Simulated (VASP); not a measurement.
A run of VASP 6.6.1:

File INCAR:

```
SYSTEM = Zn2O
ALGO     = Normal         ! electronic algorithm
EDIFF    = 1E-6           ! SCF threshold, eV
ENCUT    = 520            ! plane-wave cutoff, eV
GGA      = PE             ! functional
ISIF     = 2              ! what is computed and relaxed
ISMEAR   = 0              ! smearing method
LASPH    = .True.         ! aspherical terms in the spheres
LCHARG   = .False.        ! write CHGCAR
LREAL    = .False.        ! projectors in reciprocal space
LWAVE    = .False.        ! write WAVECAR
NBANDS   = 39             ! bands
NELM     = 80             ! most SCF steps
PREC     = Accurate       ! precision mode
SIGMA    = 0.1            ! smearing width, eV
```

The input KPOINTS:

```
k-points
0
Gamma
  4 4 4
  0 0 0
```

Contents of POSCAR:

```
Zn2O
1.0
    0.0000000000      3.4098755631      3.4098755631
    3.4098755631      0.0000000000      3.4098755631
    3.4098755631      3.4098755631      0.0000000000
Zn O
4 2
Direct
    0.6250000000      0.6250000000      0.6250000000
    0.1250000000      0.6250000000      0.6250000000
    0.6250000000      0.6250000000      0.1250000000
    0.6250000000      0.1250000000      0.6250000000
    0.0000000000      0.0000000000      0.0000000000
    0.2500000000      0.2500000000      0.2500000000
```

Potentials or basis: VASP PAW PBE potentials, release 64 (Zn, O).

Launch:

```console
$ cat potpaw_PBE.64/Zn/POTCAR potpaw_PBE.64/O/POTCAR > POTCAR
$ mpirun -np 1 vasp_std > vasp.out
```

Hardware: 1 thread of Intel(R) Xeon(R) 6975P-C (Granite Rapids), on a shared host.

Q: How long does it take, and how much memory?

A: Wall time 14 s on 1 thread of Intel(R) Xeon(R) 6975P-C (Granite Rapids), with other jobs on the host, peak memory 0.2 GiB. Counts: scf iterations 16, k points 8.
